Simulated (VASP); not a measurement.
# Si16N (a cell with a defect) in VASP: single point with PBEsol

Aim: the single point of Si16N (a cell with a defect) with PBEsol.

Everything below comes from runs of VASP 6.6.1. Logs are shortened: lines on timing, memory, paths and dates and some standing lists are left out, and cuts for length are marked.

## (1) The cell of the first run

The cell holds a defect, 17 atoms: a = 7.679 Å, b = 7.679 Å, c = 7.679 Å, α = 60.00°, β = 60.00°, γ = 60.00°.

## (2) Single point, PBEsol, collinear spin, zero start

INCAR

```
SYSTEM = Si16N
PREC = Accurate
ENCUT = 520
EDIFF = 1E-7
ISMEAR = 0
SIGMA = 0.05
LREAL = Auto
LASPH = .True.
NELM = 150
ALGO = Normal
ISIF = 2
LWAVE = .False.
LCHARG = .False.
ISPIN = 2
MAGMOM = 0 0 0 0 0 0 0 0 0 0 0 0 0 0 0 0 0
LORBIT = 11
GGA = PS
NBANDS = 52
```

KPOINTS

```
regular mesh
0
Gamma
  2 2 2
  0 0 0
```

POSCAR

```
Si16N
1.0
    0.0000000000      5.4300000000      5.4300000000
    5.4300000000      0.0000000000      5.4300000000
    5.4300000000      5.4300000000      0.0000000000
Si N
16 1
Direct
    0.0133957643     -0.0062366483     -0.0060532228
    0.1500576427      0.1100403315      0.1102313076
   -0.0225790976      0.0463492634      0.4818045120
    0.1250214549      0.1324043278      0.6209743094
   -0.0225779006      0.4816158379      0.0465355433
    0.1250215470      0.6207909761      0.1325863720
    0.0149008287      0.5073120626      0.5074941989
    0.1464953959      0.6301081031      0.6302955801
    0.5083099448      0.0179294659      0.0181038674
    0.6395028545      0.1393244015      0.1395008287
    0.4991255064     -0.0083704420      0.5119339779
    0.6075997238      0.1065833333      0.6595741252
    0.4991255064      0.5117579190     -0.0081906998
    0.6076041436      0.6593984346      0.1067590239
    0.5628748619      0.4699431860      0.4701194291
    0.6386426335      0.6184767035      0.6186562615
    0.8408976980      0.3145378453      0.3147249540
```

Potentials or basis: VASP PAW PBE potentials, release 64 (Si, N).

Started as:

```console
> cat potpaw_PBE.64/Si/POTCAR potpaw_PBE.64/N/POTCAR > POTCAR
> mpirun -np 1 vasp_std > vasp.out
```

OUTCAR:

```text
SYSTEM = Si16N
   PREC = Accurate
   ENCUT = 520
   EDIFF = 1E-7
   ISMEAR = 0
   LREAL = Auto
   LASPH = .True.
   NELM = 150
   ISIF = 2
   ISPIN = 2
   LORBIT = 11
   GGA = PS

 ion  position               nearest neighbor table
   1  0.013  0.994  0.994-   2 2.32   6 2.34   4 2.34  10 2.36
   2  0.150  0.110  0.110-   9 2.28   1 2.32  17 2.36   3 2.37   5 2.37
   3  0.977  0.046  0.482-  17 1.88   4 2.35  12 2.36   2 2.37   8 2.62
   4  0.125  0.132  0.621-   1 2.34  11 2.35   3 2.35   7 2.36
   5  0.977  0.482  0.047-  17 1.88   6 2.35  14 2.36   2 2.37   8 2.62
   6  0.125  0.621  0.133-   1 2.34  13 2.35   5 2.35   7 2.36
   7  0.015  0.507  0.507-   4 2.36   6 2.36   8 2.37  16 2.37
   8  0.146  0.630  0.630-   7 2.37   5 2.62   3 2.62  15 2.63
   9  0.508  0.018  0.018-  12 2.27  14 2.27   2 2.28  10 2.35
  10  0.640  0.139  0.140-   9 2.35  13 2.35  11 2.35   1 2.36
  11  0.499  0.992  0.512-  12 2.33  16 2.34   4 2.35  10 2.35
  12  0.608  0.107  0.660-   9 2.27  11 2.33  15 2.35   3 2.36
  13  0.499  0.512  0.992-  14 2.33  16 2.34   6 2.35  10 2.35
  14  0.608  0.659  0.107-   9 2.27  13 2.33  15 2.35   5 2.36
  15  0.563  0.470  0.470-  17 1.93  14 2.35  12 2.35  16 2.36   8 2.63
  16  0.639  0.618  0.619-  11 2.34  13 2.34  15 2.36   7 2.37
  17  0.841  0.315  0.315-   3 1.88   5 1.88  15 1.93   2 2.36

  LATTYP: Found a face centered cubic cell.
 ALAT       =    10.8600000000

  Lattice vectors:

 A1 = (   0.0000000000,   5.4300000000,   5.4300000000)
 A2 = (   5.4300000000,   0.0000000000,   5.4300000000)
 A3 = (   5.4300000000,   5.4300000000,   0.0000000000)

Analysis of symmetry for initial positions (statically):
=====================================================================
 Subroutine PRICEL returns:
 Original cell was already a primitive cell.

 Routine SETGRP: Setting up the symmetry group for a
 face centered cubic supercell.

 Subroutine GETGRP returns: Found  1 space group operations
 (whereof  1 operations were pure point group operations)
 out of a pool of 48 trial point group operations.

The static configuration has the point symmetry C_1 .

Analysis of symmetry for dynamics (positions and initial velocities):
=====================================================================
 Subroutine PRICEL returns:
 Original cell was already a primitive cell.

 Routine SETGRP: Setting up the symmetry group for a
 face centered cubic supercell.

 Subroutine GETGRP returns: Found  1 space group operations
 (whereof  1 operations were pure point group operations)
 out of a pool of 48 trial point group operations.

The dynamic configuration has the point symmetry C_1 .

Analysis of structural, dynamic, and magnetic symmetry:
=====================================================================
 Subroutine PRICEL returns:
 Original cell was already a primitive cell.

 Routine SETGRP: Setting up the symmetry group for a
 face centered cubic supercell.

 Subroutine GETGRP returns: Found  1 space group operations
 (whereof  1 operations were pure point group operations)
 out of a pool of 48 trial point group operations.

The overall configuration has the point symmetry C_1 .

 Subroutine INISYM returns: Found  1 space group operations
 (whereof  1 operations are pure point group operations),
 and found     1 'primitive' translations

----------------------------------------------------------------------------------------

                                     Primitive cell

  volume of cell :     320.2060

  direct lattice vectors                    reciprocal lattice vectors
     0.000000000  5.430000000  5.430000000    -0.092081031  0.092081031  0.092081031
     5.430000000  0.000000000  5.430000000     0.092081031 -0.092081031  0.092081031
     5.430000000  5.430000000  0.000000000     0.092081031  0.092081031 -0.092081031

  length of vectors
     7.679179644  7.679179644  7.679179644     0.159489025  0.159489025  0.159489025

  position of ions in fractional coordinates (direct lattice)
     0.013395764  0.993763352  0.993946777
     0.150057643  0.110040332  0.110231308
     0.977420902  0.046349263  0.481804512
     0.125021455  0.132404328  0.620974309
     0.977422099  0.481615838  0.046535543
     0.125021547  0.620790976  0.132586372
[... 9 lines left out ...]
     0.638642633  0.618476704  0.618656261
     0.840897698  0.314537845  0.314724954

  ion indices of the primitive-cell ions
   primitive index   ion index
                 1           1
[... 62 lines left out ...]
   PREC   = accura    normal or accurate (medium, high low for compatibility)
   ISTART =      0    job   : 0-new  1-cont  2-samecut
   ICHARG =      2    charge: 1-file 2-atom 10-const
   ISPIN  =      2    spin polarized calculation?
   LNONCOLLINEAR =      F non collinear calculations
   LSORBIT =      F    spin-orbit coupling
   LASPH  =      T    aspherical Exc in radial PAW
   ENCUT  =  520.0 eV  38.22 Ry    6.18 a.u.  14.28 14.28 14.28*2*pi/ulx,y,z
   NELM   =    150;   NELMIN=  2; NELMDL= -5     # of ELM steps
   EDIFF  = 0.1E-06   stopping-criterion for ELM
   LREAL  =      T    real-space projection
   EDIFFG = 0.1E-05   stopping-criterion for IOM
   NSW    =      0    number of steps for IOM
   IBRION =     -1    ionic relax: 0-MD 1-quasi-New 2-CG
   NFREE  =      0    steps in history (QN), initial steepest desc. (CG)
   ISIF   =      2    stress and relaxation
   ISYM   =      2    0-nonsym 1-usesym 2-fastsym
   POTIM  = 0.5000    time-step for ionic-motion
   TEBEG  =    0.0;   TEEND  =   0.0 temperature during run
   PSTRESS=    0.0 pullay stress
   NELECT =      69.0000    total number of electrons
   NUPDOWN=      -1.0000    fix difference up-down
   EMIN   =  10.00;   EMAX   =-10.00  energy-range for DOS
   EFERMI =   0.00;   METHOD = LEGACY
   ISMEAR =     0;   SIGMA  =   0.05  broadening in eV -4-tet -1-fermi 0-gaus
   EFERMI_NEDOS =   21; number of points for ismear=-14 and -15
   IALGO  =     38    algorithm
   IMIX   =      4    mixing-type and parameters
     AMIX     =   0.40;   BMIX     =  1.00
     AMIX_MAG =   1.60;   BMIX_MAG =  1.00
  volume/ion in A,a.u.               =      18.84       127.11
  Fermi-wavevector in a.u.,A,eV,Ry     =   0.981480  1.854728 13.106528  0.963303
  Thomas-Fermi vector in A             =   2.112490
   LORBIT       =     11    0 simple, 1 ext, 2 COOP (PROOUT), +10 PAW based schemes
   GGA     = PS    functional components
   LHFCALC =     F    Hartree Fock is set to
   AEXX    =    0.0000 exact exchange contribution
   IVDW    =     0    specifies the selected vdW correction
   LEPSILON=     F    determine dielectric tensor
   LRPA    =     F    only Hartree local field effects (RPA)
 spin polarized calculation
 Gauss-broadening in eV      SIGMA  =   0.05
  energy-cutoff  :      520.00
  volume of cell :      320.21
 maximum number of plane-waves:      8646
 NGX is ok and might be reduce to    60

 number of electron      69.0000000 magnetization       0.0000005

 number of electron      69.0000000 magnetization      -0.0000003

 Free energy of the ion-electron system (eV)
  ---------------------------------------------------
  ext. energy  EPLUGINS =         0.00000000
  ---------------------------------------------------
  free energy    TOTEN  =       -96.96604398 eV

  energy without entropy =      -96.96551581  energy(sigma->0) =      -96.96577989

 E-fermi :   5.7950     XC(G=0):  -9.7092

 val. band max:        5.7144832864   @ k =   0.5000   0.0000   0.0000
 cond. band min:       5.8755219305   @ k =   0.0000   0.0000   0.0000
 fundamental gap:      0.1610386442
 Fermi energy:         5.7950155936

 spin component 1

 k-point     1 :       0.0000    0.0000    0.0000
  band No.  band energies     occupation
      1      -9.9473      1.00000
      2      -5.6319      1.00000
      3      -4.1907      1.00000
      4      -4.1712      1.00000
      5      -3.8061      1.00000
      6      -3.1038      1.00000
[... 381 lines left out ...]
     45       9.9774      0.00000
     46      10.1939      0.00000
 Fermi energy:         5.7950155936

 spin component 2

 k-point     1 :       0.0000    0.0000    0.0000
  band No.  band energies     occupation
      1      -9.9473      1.00000
      2      -5.6319      1.00000
      3      -4.1907      1.00000
      4      -4.1712      1.00000
      5      -3.8061      1.00000
      6      -3.1038      1.00000
[... 381 lines left out ...]
     45       9.9774      0.00000
     46      10.1939      0.00000
 [bands above 46 left out]

------------------------ aborting loop because EDIFF is reached ----------------------------------------

  FORCE on cell =-STRESS in cart. coord.  units (eV):
  Direction    XX          YY          ZZ          XY          YZ          ZX
  --------------------------------------------------------------------------------------
  -------------------------------------------------------------------------------------
  Total        1.7707633      2.6679635      2.6679531      0.5230569     -0.0540629      0.5251720
  in kB        8.8601611     13.3493767     13.3493243      2.6171586     -0.2705082      2.6277414
  external PRESSURE =      11.8529540 kB  Pullay stress =       0.0000000 kB

 VOLUME and BASIS-vectors are now :
 -----------------------------------------------------------------------------
  energy-cutoff  :      520.00
  volume of cell :      320.21
      direct lattice vectors                 reciprocal lattice vectors
     0.000000000  5.430000000  5.430000000    -0.092081031  0.092081031  0.092081031
     5.430000000  0.000000000  5.430000000     0.092081031 -0.092081031  0.092081031
     5.430000000  5.430000000  0.000000000     0.092081031  0.092081031 -0.092081031

 POSITION                                       TOTAL-FORCE (eV/Angst)
 -----------------------------------------------------------------------------------
     10.79327      5.46987      5.46887         0.000871      0.000626      0.000787
      1.19608      1.41337      1.41233         0.001550     -0.000564     -0.000984
      2.86788      7.92359      5.55907        -0.012216      0.018201     -0.011451
      4.09085      4.05076      1.39782        -0.000169     -0.002160     -0.000090
      2.86786      5.56009      7.92258        -0.011909     -0.011596      0.017861
      4.09084      1.39881      4.04976        -0.000468     -0.000330     -0.002295
[... 9 lines left out ...]
      6.71763      6.82713      6.82616        -0.001781      0.000121      0.000327
      3.41690      6.27503      6.27402        -0.004770     -0.003339     -0.003235
 -----------------------------------------------------------------------------------
    total drift:                                0.012758     -0.002561     -0.003716

  FREE ENERGIE OF THE ION-ELECTRON SYSTEM (eV)
  ---------------------------------------------------
  free  energy   TOTEN  =       -96.9660439822 eV

  energy  without entropy=      -96.9655158074  energy(sigma->0) =      -96.96577989

 total charge

# of ion       s       p       d       tot
------------------------------------------
    1        0.744   0.953   0.000   1.697
    2        0.779   0.897   0.000   1.676
    3        0.737   0.906   0.000   1.643
    4        0.750   0.945   0.000   1.695
    5        0.737   0.906   0.000   1.643
    6        0.750   0.945   0.000   1.695
[... 9 lines left out ...]
   16        0.748   0.942   0.000   1.690
   17        1.292   2.401   0.000   3.693
--------------------------------------------------
tot         13.393  17.174   0.000  30.567

 magnetization (x)

# of ion       s       p       d       tot
------------------------------------------
    1        0.000  -0.000   0.000  -0.000
    2        0.000  -0.000   0.000  -0.000
    3        0.000   0.000   0.000   0.000
    4       -0.000   0.000   0.000   0.000
    5       -0.000  -0.000   0.000  -0.000
    6        0.000   0.000   0.000   0.000
[... 9 lines left out ...]
   16       -0.000  -0.000   0.000  -0.000
   17       -0.000   0.000   0.000   0.000
--------------------------------------------------
tot         -0.000   0.000   0.000   0.000
```

It took 3.6 min on 1 thread of Intel Xeon 6975P-C (Granite Rapids), shared host; peak memory 0.71 GiB.

Results:

| Item | Value |
| --- | --- |
| Free energy | -96.9660 eV |
| Pressure | 1.2 GPa |
| Largest force | 0.025 eV/Å |
| Net moment | 0.00 μB per cell |
| Valence electrons inside the program's atomic spheres | Si 1.70, 1.68, 1.64, 1.69, 1.59, 1.75 (each value once); N 3.69 |

Forces on the atoms (eV/Å):
```
Si   0.001  0.001  0.001
Si   0.002 -0.001 -0.001
Si  -0.012  0.018 -0.011
Si   0.000 -0.002  0.000
Si  -0.012 -0.012  0.018
Si   0.000  0.000 -0.002
Si   0.002  0.001  0.001
Si   0.004  0.004  0.004
Si   0.005  0.002  0.002
Si  -0.002  0.001  0.001
Si   0.002 -0.001  0.000
Si   0.001 -0.001  0.000
Si   0.002  0.000 -0.001
Si   0.001  0.000  0.000
Si   0.014 -0.009 -0.009
Si  -0.002  0.000  0.000
N   -0.005 -0.003 -0.003
```

Caveat: the k points lie up to 0.50 Å⁻¹ apart; no moment was typed at the start, so none could form; the PAW data sets were made with another functional, which shifts forces and pressure a little.
